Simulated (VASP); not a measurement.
# Gd (Im-3m) in VASP: further runs

Gd is run at these levels: PBEsol, r2SCAN, PBE; tasks: single point, relaxation of cell and atoms.

Everything below comes from runs of VASP 6.6.1. Logs are shortened: lines on timing, memory, paths and dates and some standing lists are left out, and cuts for length are marked.

### Step 1. The cell of the first run

Symmetry: Im-3m, No. 229, cubic system. Conventional cell: a = 4.077 Å, b = 4.077 Å, c = 4.077 Å, α = 90.00°, β = 90.00°, γ = 90.00°. Gd (site symmetry m-3m) has 14 Gd at 3.53 to 4.08 Å within 4.6 Å.

This isn't the form of Gd at room conditions, which is hcp.

### Step 2. Single point, PBEsol, collinear spin, ferromagnetic start

File INCAR:

```
SYSTEM = Gd
ALGO     = All            ! electronic algorithm
EDIFF    = 1E-6           ! SCF threshold, eV
ENCUT    = 690            ! plane-wave cutoff, eV
GGA      = PS             ! functional
GGA_COMPAT= .FALSE.      
ISEARCH  = 1            
ISIF     = 2              ! what is computed and relaxed
ISMEAR   = -1             ! smearing method
ISPIN    = 2              ! spin polarisation
KPAR     = 4            
LASPH    = .TRUE.         ! aspherical terms in the spheres
LCHARG   = .FALSE.        ! write CHGCAR
LMAXMIX  = 6              ! l up to which the mixer works
LORBIT   = 11             ! projections on sites
LREAL    = .FALSE.        ! projectors in reciprocal space
LWAVE    = .FALSE.        ! write WAVECAR
MAGMOM   = 7              ! initial moments
NBANDS   = 19             ! bands
NELM     = 300            ! most SCF steps
PREC     = Accurate       ! precision mode
SIGMA    = 0.05           ! smearing width, eV
```

File KPOINTS:

```
k-points
0
G
  9 9 9
  0 0 0
```

File POSCAR:

```
Gd
1.0
   -2.0384109869      2.0384109869      2.0384109869
    2.0384109869     -2.0384109869      2.0384109869
    2.0384109869      2.0384109869     -2.0384109869
Gd
1
Direct
    0.0000000000      0.0000000000      0.0000000000
```

Potentials or basis: VASP PAW PBE potentials, release 64 (Gd).

Command:

```console
cat potpaw_PBE.64/Gd/POTCAR > POTCAR
mpirun -np 4 vasp_std > vasp.out
```

OUTCAR:

```text
SYSTEM = Gd
   EDIFF = 1E-6
   ENCUT = 690
   GGA = PS
   ISIF = 2
   ISMEAR = -1
   ISPIN = 2
   LASPH = .TRUE.
   LORBIT = 11
   LREAL = .FALSE.
   NELM = 300
   PREC = Accurate

 ion  position               nearest neighbor table
   1  0.000  0.000  0.000-

  LATTYP: Found a body centered cubic cell.
 ALAT       =     4.0768219738

  Lattice vectors:

 A1 = (  -2.0384109869,   2.0384109869,   2.0384109869)
 A2 = (   2.0384109869,  -2.0384109869,   2.0384109869)
 A3 = (   2.0384109869,   2.0384109869,  -2.0384109869)

Analysis of symmetry for initial positions (statically):
=====================================================================
 Subroutine PRICEL returns:
 Original cell was already a primitive cell.

 Routine SETGRP: Setting up the symmetry group for a
 body centered cubic supercell.

 Subroutine GETGRP returns: Found 48 space group operations
 (whereof 48 operations were pure point group operations)
 out of a pool of 48 trial point group operations.

The static configuration has the point symmetry O_h .

Analysis of symmetry for dynamics (positions and initial velocities):
=====================================================================
 Subroutine PRICEL returns:
 Original cell was already a primitive cell.

 Routine SETGRP: Setting up the symmetry group for a
 body centered cubic supercell.

 Subroutine GETGRP returns: Found 48 space group operations
 (whereof 48 operations were pure point group operations)
 out of a pool of 48 trial point group operations.

The dynamic configuration has the point symmetry O_h .

Analysis of structural, dynamic, and magnetic symmetry:
=====================================================================
 Subroutine PRICEL returns:
 Original cell was already a primitive cell.

 Routine SETGRP: Setting up the symmetry group for a
 body centered cubic supercell.

 Subroutine GETGRP returns: Found 48 space group operations
 (whereof 48 operations were pure point group operations)
 out of a pool of 48 trial point group operations.

The overall configuration has the point symmetry O_h .

 Subroutine INISYM returns: Found 48 space group operations
 (whereof 48 operations are pure point group operations),
 and found     1 'primitive' translations

----------------------------------------------------------------------------------------

                                     Primitive cell

  volume of cell :      33.8794

  direct lattice vectors                    reciprocal lattice vectors
    -2.038410987  2.038410987  2.038410987     0.000000000  0.245289102  0.245289102
     2.038410987 -2.038410987  2.038410987     0.245289102  0.000000000  0.245289102
     2.038410987  2.038410987 -2.038410987     0.245289102  0.245289102  0.000000000

  length of vectors
     3.530631396  3.530631396  3.530631396     0.346891174  0.346891174  0.346891174

  position of ions in fractional coordinates (direct lattice)
     0.000000000  0.000000000  0.000000000

  ion indices of the primitive-cell ions
   primitive index   ion index
                 1           1

----------------------------------------------------------------------------------------

 KPOINTS: k-points

Automatic generation of k-mesh.
 Grid dimensions read from file:
 generate k-points for:    9    9    9

 Generating k-lattice:

  Cartesian coordinates                     Fractional coordinates (reciprocal lattice)
     0.000000000  0.027254345  0.027254345     0.111111111  0.000000000  0.000000000
     0.027254345  0.000000000  0.027254345     0.000000000  0.111111111  0.000000000
     0.027254345  0.027254345  0.000000000     0.000000000  0.000000000  0.111111111

  Length of vectors
     0.038543464  0.038543464  0.038543464

  Shift w.r.t. Gamma in fractional coordinates (k-lattice)
     0.000000000  0.000000000  0.000000000

 Subroutine IBZKPT returns following result:
 ===========================================

 Found     35 irreducible k-points:

 Following reciprocal coordinates:
            Coordinates               Weight
  0.000000  0.000000  0.000000      1.000000
  0.111111  0.000000  0.000000     12.000000
  0.222222  0.000000  0.000000     12.000000
  0.333333  0.000000  0.000000     12.000000
  0.444444  0.000000  0.000000     12.000000
  0.111111  0.111111  0.000000     24.000000
[... 16 lines left out ...]
 -0.333333  0.444444  0.111111     48.000000
 -0.444444 -0.444444  0.111111     24.000000
 [... further k-points ...]
   k-points           NKPTS =     35   k-points in BZ     NKDIM =     35   number of bands    NBANDS=     19
   number of dos      NEDOS =    301   number of ions     NIONS =      1
   total plane-waves  NPLWV =  27000
   dimension x,y,z NGX =    30 NGY =   30 NGZ =   30
   dimension x,y,z NGXF=    60 NGYF=   60 NGZF=   60
   ions per type =               1
   NGX,Y,Z   is equivalent  to a cutoff of  14.13, 14.13, 14.13 a.u.
   NGXF,Y,Z  is equivalent  to a cutoff of  28.25, 28.25, 28.25 a.u.
 SYSTEM =  Gd
   PREC   = accura    normal or accurate (medium, high low for compatibility)
   ISTART =      0    job   : 0-new  1-cont  2-samecut
   ICHARG =      2    charge: 1-file 2-atom 10-const
   ISPIN  =      2    spin polarized calculation?
   LNONCOLLINEAR =      F non collinear calculations
   LSORBIT =      F    spin-orbit coupling
   LASPH  =      T    aspherical Exc in radial PAW
   ENCUT  =  690.0 eV  50.71 Ry    7.12 a.u.   7.56  7.56  7.56*2*pi/ulx,y,z
   NELM   =    300;   NELMIN=  2; NELMDL= -5     # of ELM steps
   EDIFF  = 0.1E-05   stopping-criterion for ELM
   LREAL  =      F    real-space projection
   EDIFFG = 0.1E-04   stopping-criterion for IOM
   NSW    =      0    number of steps for IOM
   IBRION =     -1    ionic relax: 0-MD 1-quasi-New 2-CG
   NFREE  =      0    steps in history (QN), initial steepest desc. (CG)
   ISIF   =      2    stress and relaxation
   ISYM   =      2    0-nonsym 1-usesym 2-fastsym
   POTIM  = 0.5000    time-step for ionic-motion
   TEBEG  =    0.0;   TEEND  =   0.0 temperature during run
   PSTRESS=    0.0 pullay stress
   NELECT =      18.0000    total number of electrons
   NUPDOWN=      -1.0000    fix difference up-down
   EMIN   =  10.00;   EMAX   =-10.00  energy-range for DOS
   EFERMI =   0.00;   METHOD = LEGACY
   ISMEAR =    -1;   SIGMA  =   0.05  broadening in eV -4-tet -1-fermi 0-gaus
   EFERMI_NEDOS =   21; number of points for ismear=-14 and -15
   IALGO  =     58    algorithm
   IMIX   =      4    mixing-type and parameters
     AMIX     =   0.40;   BMIX     =  1.00
     AMIX_MAG =   1.60;   BMIX_MAG =  1.00
  volume/ion in A,a.u.               =      33.88       228.63
  Fermi-wavevector in a.u.,A,eV,Ry     =   1.325930  2.505644 23.920270  1.758090
  Thomas-Fermi vector in A             =   2.455354
   LORBIT       =     11    0 simple, 1 ext, 2 COOP (PROOUT), +10 PAW based schemes
   GGA     = PS    functional components
   LHFCALC =     F    Hartree Fock is set to
   AEXX    =    0.0000 exact exchange contribution
   IVDW    =     0    specifies the selected vdW correction
   LEPSILON=     F    determine dielectric tensor
   LRPA    =     F    only Hartree local field effects (RPA)
 spin polarized calculation
  energy-cutoff  :      690.00
  volume of cell :       33.88
 maximum number of plane-waves:      1433
   NGX = 15   NGY = 15   NGZ = 15

 number of electron      17.9999998 magnetization       7.6170318

 Free energy of the ion-electron system (eV)
  ---------------------------------------------------
  ext. energy  EPLUGINS =         0.00000000
  ---------------------------------------------------
  free energy    TOTEN  =       -11.93531623 eV

  energy without entropy =      -11.91907106  energy(sigma->0) =      -11.92719365

 E-fermi :   2.7347     XC(G=0): -10.0041

 val. band max:        2.7284748660   @ k =  -0.3333  -0.4444   0.1111
 cond. band min:       2.7467471474   @ k =  -0.3333  -0.4444   0.1111
 fundamental gap:      0.0182722813
 Fermi energy:         2.7346596377

 spin component 1

 k-point     1 :       0.0000    0.0000    0.0000
  band No.  band energies     occupation
      1     -42.5674      1.00000
      2     -19.6181      1.00000
      3     -19.6181      1.00000
      4     -19.6181      1.00000
      5      -2.3195      1.00000
      6      -2.1369      1.00000
[... 11 lines left out ...]
     18      13.0482      0.00000
     19      13.0482      0.00000

 k-point     2 :       0.1111    0.0000    0.0000
  band No.  band energies     occupation
      1     -42.5603      1.00000
      2     -19.6993      1.00000
      3     -19.6436      1.00000
      4     -19.6184      1.00000
      5      -2.1328      1.00000
      6      -2.1288      1.00000
[... 476 lines left out ...]
 k-point    24 :      -0.4444   -0.4444    0.1111
  band No.  band energies     occupation
      1     -42.4953      1.00000
      2     -20.2038      1.00000
      3     -19.9296      1.00000
      4     -19.7224      1.00000
      5      -2.1261      1.00000
      6      -2.1092      1.00000
[... 11 lines left out ...]
     18      10.1253      0.00000
     19      12.6633      0.00000

 [... further k-points ...]

 spin component 2

 k-point     1 :       0.0000    0.0000    0.0000
  band No.  band energies     occupation
      1     -39.3500      1.00000
      2     -17.1983      1.00000
      3     -17.1983      1.00000
      4     -17.1983      1.00000
      5      -1.4537      1.00000
      6       3.0493      0.00183
[... 11 lines left out ...]
     18      13.9642      0.00000
     19      13.9642      0.00000

 k-point     2 :       0.1111    0.0000    0.0000
  band No.  band energies     occupation
      1     -39.3411      1.00000
      2     -17.2983      1.00000
      3     -17.2286      1.00000
      4     -17.1991      1.00000
      5      -1.0983      1.00000
      6       3.0330      0.00253
[... 476 lines left out ...]
 k-point    24 :      -0.4444   -0.4444    0.1111
  band No.  band energies     occupation
      1     -39.2595      1.00000
      2     -17.9069      1.00000
      3     -17.5712      1.00000
      4     -17.3244      1.00000
      5       1.9773      1.00000
      6       2.9880      0.00622
[... 11 lines left out ...]
     18      11.5600      0.00000
     19      14.3591      0.00000

 [... further k-points ...]

------------------------ aborting loop because EDIFF is reached ----------------------------------------

  FORCE on cell =-STRESS in cart. coord.  units (eV):
  Direction    XX          YY          ZZ          XY          YZ          ZX
  --------------------------------------------------------------------------------------
  -------------------------------------------------------------------------------------
  Total       -0.6026107     -0.6026107     -0.6026107     -0.0000000     -0.0000000     -0.0000000
  in kB      -28.4978554    -28.4978554    -28.4978554     -0.0000000     -0.0000000     -0.0000000
  external PRESSURE =     -28.4978554 kB  Pullay stress =       0.0000000 kB

 VOLUME and BASIS-vectors are now :
 -----------------------------------------------------------------------------
  energy-cutoff  :      690.00
  volume of cell :       33.88
      direct lattice vectors                 reciprocal lattice vectors
    -2.038410987  2.038410987  2.038410987     0.000000000  0.245289102  0.245289102
     2.038410987 -2.038410987  2.038410987     0.245289102  0.000000000  0.245289102
     2.038410987  2.038410987 -2.038410987     0.245289102  0.245289102  0.000000000

 POSITION                                       TOTAL-FORCE (eV/Angst)
 -----------------------------------------------------------------------------------
      0.00000      0.00000      0.00000        -0.000000      0.000000     -0.000000
 -----------------------------------------------------------------------------------
    total drift:                               -0.000000     -0.000000      0.000000

  FREE ENERGIE OF THE ION-ELECTRON SYSTEM (eV)
  ---------------------------------------------------
  free  energy   TOTEN  =       -11.9353162350 eV

  energy  without entropy=      -11.9190745628  energy(sigma->0) =      -11.92719540

 total charge

# of ion       s       p       d       f       tot
--------------------------------------------------
    1        2.070   5.544   0.572   6.986  15.173

 magnetization (x)

# of ion       s       p       d       f       tot
--------------------------------------------------
    1        0.002  -0.049   0.235   6.812   7.000
```

Run time: 1.7 min. Hardware: 4 MPI ranks of Intel Xeon Platinum 8259CL at 2.50GHz (Skylake/Cascade Lake), shared host; peak memory 0.28 GiB.

Results:

| Property | Result |
| --- | --- |
| Free energy | -11.9353 eV |
| Pressure | -2.8 GPa |
| Net moment | 7.62 μB per cell |
| Site moments | Gd +7.00 μB |
| Valence electrons inside the program's atomic spheres | Gd 15.17 |

Caveat: the PAW data sets were made with another functional, which shifts forces and pressure a little; spin-orbit coupling is left out, which moves the levels of the heavy elements; semilocal functionals describe open f shells poorly, which spoils levels, moments and volumes. The state reached can hang on the start; a lower one may exist.

### Step 3. Relaxation of cell and atoms, r2SCAN, collinear spin, ferromagnetic start, target pressure 2 GPa, at which the enthalpy is minimised

This run uses another cell than the first one, of 33.22 Å³/atom.

File POSCAR:

```
Gd
1.0
   -2.0250000000      2.0250000000      2.0250000000
    2.0250000000     -2.0250000000      2.0250000000
    2.0250000000      2.0250000000     -2.0250000000
Gd
1
Direct
    0.0000000000      0.0000000000      0.0000000000
```

File INCAR.step1:

```
PREC = Accurate ; ENCUT = 600
ISMEAR = -1 ; SIGMA = 0.05
LREAL = F ; LASPH = T
NELM = 150 ; ISPIN = 2
MAGMOM = 7 ; LMAXMIX = 6
GGA = PE ; ALGO = Normal
EDIFF = 1E-4 ; LWAVE = T
LCHARG = F
```

File INCAR.step2:

```
PREC = Accurate ; ENCUT = 600
EDIFF = 1E-7 ; ISMEAR = -1
SIGMA = 0.05 ; LREAL = F
LASPH = T ; NELM = 150
ALGO = Normal ; ISIF = 3
LWAVE = F ; LCHARG = F
ISPIN = 2 ; MAGMOM = 7
LORBIT = 11 ; LMAXMIX = 6
METAGGA = R2SCAN ; LMIXTAU = T
IBRION = 2 ; NSW = 60
EDIFFG = -0.01 ; PSTRESS = 20.0
ISTART = 1
```

File KPOINTS:

```
Automatic mesh
0
Gamma
  9 9 9
```

Potentials or basis: VASP PAW PBE potentials, release 64 (Gd).

Command:

```console
cat potpaw_PBE.64/Gd/POTCAR > POTCAR
cp INCAR.step1 INCAR
mpirun -np 1 vasp_std > vasp.out
cp INCAR.step2 INCAR
mpirun -np 1 vasp_std > vasp.out
```

Wall time 19 min (1 thread of Intel Xeon 8259CL, shared host); peak memory 0.22 GiB.

Results (log left out):

* Free energy: -40.9460 eV
* Relaxed volume: 31.77 Å³/atom
* Relaxed cell: a = 3.456 Å, b = 3.456 Å, c = 3.456 Å, α = 109.47°, β = 109.47°, γ = 109.47°
* Space group after relaxing (to 0.1 Å): Im-3m (No. 229)
* Energy change on relaxing (the run minimises the enthalpy): +10.4 meV/atom
* Ionic steps: 3
* Pressure after relaxing: 2.0 GPa
* Band gap on the k mesh: zero (filled and empty bands overlap)
* Net moment: 7.96 μB per cell
* Site moments: Gd +7.11 μB
* Valence electrons inside the program's atomic spheres: Gd 15.22

Step by step:
```tsv
step	energy change (eV)	largest force (eV/Å)	pressure (GPa)	volume (Å³)
1	0.0000	0.0000	0.35	33.22
2	0.0126	0.0000	2.22	31.60
3	0.0104	0.0000	2.00	31.77
```

Final structure:
```xyz
1
Lattice="-1.9952 1.9952 1.9952 1.9952 -1.9952 1.9952 1.9952 1.9952 -1.9952" Properties=species:S:1:pos:R:3 pbc="T T T"
Gd    0.0000    0.0000    0.0000
```

Levels at points of the mesh, in eV from the Fermi level:
Spin up:
```tsv
k point	band 9	band 10	band 11	band 12	band 13	band 14	band 15	band 16	band 17
(0.00, 0.00, 0.00)	-5.54	-5.54	-5.54	-5.51	1.36	1.36	1.36	3.75	3.75
```
Spin down:
```
           k point  band 1  band 2  band 3  band 4  band 5  band 6  band 7  band 8  band 9  band 10
(0.00, 0.00, 0.00)  -43.18  -20.52  -20.52  -20.52   -4.08    1.41    1.41    1.41    1.78     1.78
```

Caveat: the cell is relaxed towards a set pressure, so the run minimises the enthalpy, not the energy; the PAW data sets were made with another functional, which shifts forces and pressure a little; spin-orbit coupling is left out, which moves the levels of the heavy elements; semilocal functionals describe open f shells poorly, which spoils levels, moments and volumes. The state reached can hang on the start; a lower one may exist.

### Step 4. Relaxation of cell and atoms, r2SCAN, collinear spin, ferromagnetic start, target pressure 5 GPa, at which the enthalpy is minimised

This run uses another cell than the first one, of 33.22 Å³/atom.

POSCAR is that of step 3.

File INCAR.step1:

```
SYSTEM = Gd
PREC = Accurate ; ENCUT = 600
ISMEAR = -1 ; SIGMA = 0.05
LREAL = .False. ; LASPH = .True.
NELM = 150 ; ISPIN = 2
MAGMOM = 7 ; LMAXMIX = 6
GGA = PE ; ALGO = Normal
EDIFF = 1E-4 ; LWAVE = .True.
LCHARG = .False.
```

File INCAR.step2:

```
SYSTEM = Gd
PREC = Accurate ; ENCUT = 600
EDIFF = 1E-6 ; ISMEAR = -1
SIGMA = 0.05 ; LREAL = .False.
LASPH = .True. ; NELM = 150
ALGO = Normal ; ISIF = 3
LWAVE = .False. ; LCHARG = .False.
ISPIN = 2 ; MAGMOM = 7
LORBIT = 11 ; LMAXMIX = 6
METAGGA = R2SCAN ; LMIXTAU = .True.
IBRION = 2 ; NSW = 60
EDIFFG = -0.01 ; PSTRESS = 50.0
ISTART = 1
```

File KPOINTS:

```
Automatic mesh
0
Gamma
  9 9 9
  0 0 0
```

Command:

```console
cat potpaw_PBE.64/Gd/POTCAR > POTCAR
cp INCAR.step1 INCAR
mpirun -np 1 vasp_std > vasp.out
cp INCAR.step2 INCAR
mpirun -np 1 vasp_std > vasp.out
```

Wall time 25 min (1 thread of Intel Xeon 8259CL, shared host); peak memory 0.23 GiB.

Results (log left out):

* Free energy: -40.9002 eV
* Relaxed volume: 29.64 Å³/atom
* Relaxed cell: a = 3.377 Å, b = 3.377 Å, c = 3.377 Å, α = 109.47°, β = 109.47°, γ = 109.47°
* Space group after relaxing (to 0.1 Å): Im-3m (No. 229)
* Energy change on relaxing (the run minimises the enthalpy): +56.2 meV/atom
* Ionic steps: 3
* Pressure after relaxing: 5.0 GPa
* Band gap on the k mesh: zero (filled and empty bands overlap)
* Net moment: 7.96 μB per cell
* Site moments: Gd +7.13 μB
* Valence electrons inside the program's atomic spheres: Gd 15.27

Step by step:
| step | energy change (eV) | largest force (eV/Å) | pressure (GPa) | volume (Å³) |
| --- | --- | --- | --- | --- |
| 1 | 0.0000 | 0.0000 | 0.36 | 33.22 |
| 2 | 0.0863 | 0.0000 | 6.46 | 28.80 |
| 3 | 0.0562 | 0.0000 | 4.99 | 29.64 |

Final structure:
```
Gd
1.0
    -1.94965    1.94965    1.94965
     1.94965   -1.94965    1.94965
     1.94965    1.94965   -1.94965
Gd
1
Direct
  0.00000 0.00000 0.00000
```

Levels at points of the mesh, in eV from the Fermi level:
Spin up:
```
           k point  band 11  band 12  band 13  band 14  band 15  band 16
(0.00, 0.00, 0.00)    -5.39    -5.35     1.38     1.38     1.38     3.95
```
Spin down:
```
           k point  band 2  band 3  band 4  band 5  band 6  band 7  band 8  band 9
(0.00, 0.00, 0.00)  -20.31  -20.31  -20.31   -4.13    1.50    1.50    1.50    1.93
```

Caveat: the cell is relaxed towards a set pressure, so the run minimises the enthalpy, not the energy; the PAW data sets were made with another functional, which shifts forces and pressure a little; spin-orbit coupling is left out, which moves the levels of the heavy elements; semilocal functionals describe open f shells poorly, which spoils levels, moments and volumes. The state reached can hang on the start; a lower one may exist.

[end of part 1 of 2]

The gap in the log of VASP goes by the Fermi energy; the results here count the filled bands.